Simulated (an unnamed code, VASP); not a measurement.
# Ba: VASP beside the unnamed code

```xyz
1
Lattice="1.7986 -3.3580 0.0000 1.7986 3.3580 0.0000 0.0000 0.0000 5.9280" Properties=species:S:1:pos:R:3 pbc="T T T"
Ba    0.0000    0.0000    0.0000
```

Change from the starting cell: strain -0.080 along x and y, +0.040 along z, atoms carried along.

Alike in both runs: task single point; functional PBEsol; k mesh 14 × 14 × 8; occupations gaussian, width 0.15 eV; no spin polarisation.

|  | VASP | unnamed code |
| --- | --- | --- |
| version | VASP 6.6.1 | unnamed code |
| potentials or method | VASP PAW PBE potentials, release 64 (Ba_sv) | scalar-relativistic, plane waves, PAW |
| plane-wave cutoff (eV) | 500 | 420 |
| valence electrons in the cell | 10 | 10 |

|  | VASP | unnamed code | unnamed code less VASP |
| --- | --- | --- | --- |
| gap on the k mesh at the Fermi level (eV) | none | none | - |
| pressure (GPa) | 1.6 | 1.4 | -0.15 |
| traceless stress, the component that is largest in VASP (GPa) | -4.25 | -4.09 | +0.153 |

VASP's potentials were made for PBE, not for PBEsol. A gap of «none» marks a metal or a gap that the smearing closes. With one functional, cell and mesh, what is left measures potentials, basis and numerics.

Spin-orbit coupling is off throughout.

Cost of the runs:

|  | VASP | unnamed code |
| --- | --- | --- |
| wall time | not given | 12 s |
| run on | 1 core | 1 thread |
| processor | Intel Xeon 8259CL | Arm Neoverse V1 |
| launch command | `mpirun -np 1 vasp_std > vasp.out` | `dft run input.yaml --threads 1 --pin off --max-ram 2560MiB --backend cpu --events-out ev --progress --plain --runs-dir out` |

Each time is that of a single run on a shared host, so it is rough. A time includes anything else that the run computed. The unnamed code was a development build. These times show the scale of the cost.
